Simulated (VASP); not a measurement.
Here is a VASP 6.6.1 calculation.

File INCAR:

```
SYSTEM = HfSi3O2
PREC = Accurate ; ENCUT = 520
EDIFF = 1E-6 ; ISMEAR = 0
SIGMA = 0.1 ; LREAL = .False.
LASPH = .True. ; NELM = 100
ALGO = Normal ; ISIF = 2
LWAVE = .False. ; LCHARG = .False.
GGA = PE ; NBANDS = 46
```

KPOINTS

```
regular mesh
0
Gamma
  8 8 8
  0 0 0
```

The input POSCAR:

```
HfSi3O2
1.0
    1.8658395027    -12.3794774038      0.0000000000
    1.8658395027     12.3794774038      0.0000000000
    0.0000000000      0.0000000000      3.7332609200
Hf Si O
2 6 4
Direct
    0.1586438612      0.8413561388      0.7500000000
    0.8413561388      0.1586438612      0.2500000000
    0.2499782157      0.7500217843      0.2500000000
    0.7500217843      0.2499782157      0.7500000000
    0.5490560912      0.4509439088      0.7500000000
    0.0491162058      0.9508837942      0.2500000000
    0.4509439088      0.5490560912      0.2500000000
    0.9508837942      0.0491162058      0.7500000000
    0.6198626998      0.3801373002      0.7500000000
    0.1198477026      0.8801522974      0.2500000000
    0.3801373002      0.6198626998      0.2500000000
    0.8801522974      0.1198477026      0.7500000000
```

Potentials or basis: VASP PAW PBE potentials, release 64 (Hf_pv, Si, O).

The run is started by

```bash
$ cat potpaw_PBE.64/Hf_pv/POTCAR potpaw_PBE.64/Si/POTCAR potpaw_PBE.64/O/POTCAR > POTCAR
$ mpirun -np 1 vasp_std > vasp.out
```

Task: Estimate the band gap on the k mesh.

Result: Zero (bands 34 and 35 overlap by 2.73 eV).

Task: Predict the pressure.

Result: -0.8 GPa.

Task: What does it give for the largest force?

Result: 0.219 eV/Å.

Forces on the atoms (eV/Å):
```
Hf   0.000  0.219  0.000
Hf   0.000 -0.219  0.000
Si   0.000  0.000  0.000
Si   0.000  0.000  0.000
Si   0.000  0.007  0.000
Si   0.000  0.008  0.000
Si   0.000 -0.007  0.000
Si   0.000 -0.008  0.000
O    0.000 -0.139  0.000
O    0.000 -0.140  0.000
O    0.000  0.139  0.000
O    0.000  0.140  0.000
```

Caveat: spin-orbit coupling is left out, which moves the levels of the heavy elements.

The PBE single point behind this (12 atoms in its input) needed 34 min on one MPI rank of Intel Xeon Platinum 8259CL (Skylake/Cascade Lake). The host was shared with other jobs, which can slow a run.
